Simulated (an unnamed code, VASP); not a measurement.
## Two plane-wave programs on Sr

The input INCAR:

```
PREC     = Accurate       # precision mode
ENCUT    = 500            # plane-wave cutoff, eV
EDIFF    = 1E-6           # SCF threshold, eV
ISMEAR   = 1              # smearing method
SIGMA    = 1.0            # smearing width, eV
LREAL    = F              # projectors in reciprocal space
LASPH    = T              # aspherical terms in the spheres
NELM     = 120            # most SCF steps
ALGO     = Normal         # electronic algorithm
ISIF     = 2              # what is computed and relaxed
LWAVE    = F              # write WAVECAR
LCHARG   = T              # write CHGCAR
LELF     = T              # ELF
LVHAR    = T            
NBANDS   = 11             # bands
GGA_COMPAT= F
```

File KPOINTS:

```
Automatic mesh
0
Gamma
  9 9 9
```

Contents of POSCAR:

```
Sr
1.0
    0.0000000000      2.9028949114      2.9028949114
    2.9028949114      0.0000000000      2.9028949114
    2.9028949114      2.9028949114      0.0000000000
Sr
1
Direct
    0.0000000000      0.0000000000      0.0000000000
```

Input for the unnamed code:

```yaml
crystal:
  lattice:
    - [0.0, 2.9028949114, 2.9028949114]
    - [2.9028949114, 0.0, 2.9028949114]
    - [2.9028949114, 2.9028949114, 0.0]
  atoms:
    - { symbol: Sr, position: [0.0, 0.0, 0.0] }
hamiltonian:
  xc: lda
  pseudopotentials:
    kind: paw
    paw:
      Sr: "pseudopotentials/Sr.paw"
basis:
  ecutwfc: 420
  fft_grid_basis: typed
kpoints:
  mp_grid: { grid: [9, 9, 9], shift: [0, 0, 0] }
magnetization:
  spin_polarized: false
scf:
  occupations: { method: cold, width: 1.0 }
  lower_state_search: "off"
output:
  stress: true
  write_density: true
  write_potential: true
  elf: true
  volumetric_format: npy
```

Alike in both runs: task single point; functional LDA; k mesh 9 × 9 × 9; no spin polarisation.

```csv
,VASP,unnamed code
version,VASP 6.6.1,unnamed code
potentials or method,"VASP PAW LDA potentials, release 64 (Sr_sv), cutoff 500 eV","plane waves (420 eV) with PAW, scalar-relativistic"
occupations,"methfessel-paxton of order 1, width 1 eV","cold, width 1 eV"
valence electrons in the cell,10,10
```

|  | VASP | unnamed code | unnamed code less VASP |
| --- | --- | --- | --- |
| pressure (GPa) | 0.0 | 0.2 | +0.20 |

LDA's correlation is that of Perdew and Zunger in VASP and of Perdew and Wang (1992) in the unnamed code.

How long it took:

- unnamed code: 0.9 s of wall time on 2 threads of an Arm Neoverse V1, started by `dft run input.yaml --threads 2 --pin off --max-ram 5120MiB --backend cpu --events-out ev --progress --plain --runs-dir out`.

Each time is that of a single run on a shared host, so it is rough. A run may also have computed things that aren't shown. The unnamed code was a development build.
